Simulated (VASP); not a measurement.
Hf2N:

```
Hf N
1.0
     5.31312    0.00000    0.00000
     0.00000    5.31312    0.00000
     0.00000    0.00000    3.24210
Hf N
4 2
Cartesian
  1.9738 1.4714 -0.0369
  3.7516 3.8096 -0.2818
  4.3561 0.9473 1.4874
  1.0035 4.2625 1.6090
  0.0855 -0.1513 -0.0388
  2.6214 2.7733 1.6989
```

| Item | Value |
| --- | --- |
| Program | VASP 6.6.1 |
| Task | relaxation of cell and atoms |
| Functional | PBEsol |
| Potentials or basis | VASP PAW PBE potentials, release 64 (Hf_pv, N) |
| Cutoff | 600 eV |
| k mesh | 4 × 4 × 6 |
| Occupations | gaussian, width 0.1 eV |
| Spin | no spin polarisation |

At the start: pressure 8.2 GPa; volume 15.25 Å³/atom.

How do energy, volume and symmetry change on relaxing?

Over 38 steps the energy falls by 322.6 meV/atom and the volume is 15.00 Å³/atom (-1.7 %); space group P1 (No. 1, to 0.1 Å) before, P4_2/mnm (No. 136, to 0.1 Å).

The path:
```tsv
step	energy change (eV)	largest force (eV/Å)	pressure (GPa)	volume (Å³)
1	0.0000	3.6501	8.21	91.52
2	-0.8791	1.1800	-19.40	102.23
3	-1.0925	1.5277	-13.09	98.56
4	-1.6384	1.8826	8.29	87.02
5	-1.7839	1.3813	0.07	90.28
6	-1.9128	0.3917	1.17	89.43
7	-1.9146	0.3434	1.41	89.32
8	-1.9221	0.1295	-1.97	90.77
9	-1.9252	0.1277	-0.82	90.26
10	-1.9281	0.0826	0.33	89.78
11	-1.9283	0.0668	0.09	89.88
12	-1.9289	0.0379	0.02	89.91
13	-1.9290	0.0452	-0.01	89.93
14	-1.9292	0.0368	0.01	89.92
15	-1.9294	0.0628	0.04	89.91
16	-1.9296	0.0612	0.04	89.92
17	-1.9299	0.0563	0.00	89.93
18	-1.9304	0.0551	-0.06	89.97
19	-1.9313	0.0764	-0.18	90.03
20	-1.9319	0.1220	-0.42	90.15
21	-1.9321	0.1208	-0.38	90.14
22	-1.9326	0.1170	-0.25	90.09
23	-1.9334	0.1096	0.00	89.99
24	-1.9338	0.1115	0.48	89.78
25	-1.9346	0.0858	0.28	89.87
26	-1.9351	0.0596	0.05	89.97
27	-1.9347	0.0853	-0.40	90.16
28	-1.9352	0.0627	-0.06	90.02
29	-1.9354	0.0426	-0.01	90.00
30	-1.9355	0.0149	0.11	89.96
31	-1.9356	0.0076	-0.05	90.02
32	-1.9356	0.0080	-0.06	90.01
33	-1.9356	0.0092	-0.02	90.00
34	-1.9356	0.0091	0.00	90.00
35	-1.9356	0.0085	0.01	90.01
36	-1.9356	0.0082	-0.01	90.01
37	-1.9356	0.0078	-0.02	90.01
38	-1.9356	0.0042	-0.02	90.00
```

Final structure:
```xyz
6
Lattice="5.2845 -0.0005 -0.0003 0.0005 5.2922 0.0001 0.0002 -0.0002 3.2183" Properties=species:S:1:pos:R:3 pbc="T T T"
Hf    1.6382    1.5352    3.1475
Hf    3.8160    3.6996    3.1479
Hf    4.2803    1.0538    1.5388
Hf    1.1735    4.1815    1.5385
N     0.0852    5.2638    3.1480
N     2.7269    2.6174    1.5385
```

Caveat: the PAW data sets were made with another functional, which shifts forces and pressure a little.

The PBEsol cell relaxation behind this (6 atoms in its input) needed 20 min (wall time) on one MPI rank of Intel Xeon 6975P-C (Granite Rapids). Command: `mpirun -np 1 vasp_std > vasp.out`. The host was shared with other jobs, which can slow a run.
